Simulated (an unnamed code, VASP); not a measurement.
**In3B2H3 in VASP and in the unnamed code**

```
CELL_PARAMETERS angstrom
-2.31233 2.31233 5.19996
2.31233 -2.31233 5.19996
2.31233 2.31233 -5.19996
ATOMIC_POSITIONS crystal
In 0.82154 0.82154 0.00000
In 0.17846 0.17846 0.00000
In 0.50000 0.50000 0.00000
B 0.75000 0.25000 0.50000
B 0.25000 0.75000 0.50000
H 0.50000 0.00000 0.50000
H 0.00000 0.50000 0.50000
H 0.00000 0.00000 0.00000
```

Alike in both runs: functional PBE; k mesh 4 × 4 × 4; occupations gaussian, width 0.15 eV; no spin polarisation.

The unnamed code relaxed the structure, and its values are those at the end. VASP's run is a single point on that final structure, the one shown.

```csv
,VASP,unnamed code
version,VASP 6.6.1,unnamed code
potentials or method,"VASP PAW PBE potentials, release 64 (In_d, B, H)","scalar-relativistic, plane waves, PAW"
plane-wave cutoff (eV),500,420
valence electrons in the cell,48,48
```

```csv
,VASP,unnamed code,unnamed code less VASP
gap on the k mesh at the Fermi level (eV),none,none,-
pressure (GPa),0.1,0.2,+0.08
```

A gap of «none» marks a metal or a gap that the smearing closes.

The k mesh is coarse, so the values compare programs but aren't converged.

Time and hardware:

- unnamed code: 55 s of wall time on 1 thread of an Intel Xeon at 2.7 GHz, started by `dft run input.yaml --threads 1 --pin off --max-ram 2560MiB --backend cpu --events-out ev --progress --plain --runs-dir out`.

Each time is that of a single run on a shared host, so it is rough. The unnamed code's time covers its whole relaxation, of 11 steps. The unnamed code was a development build.
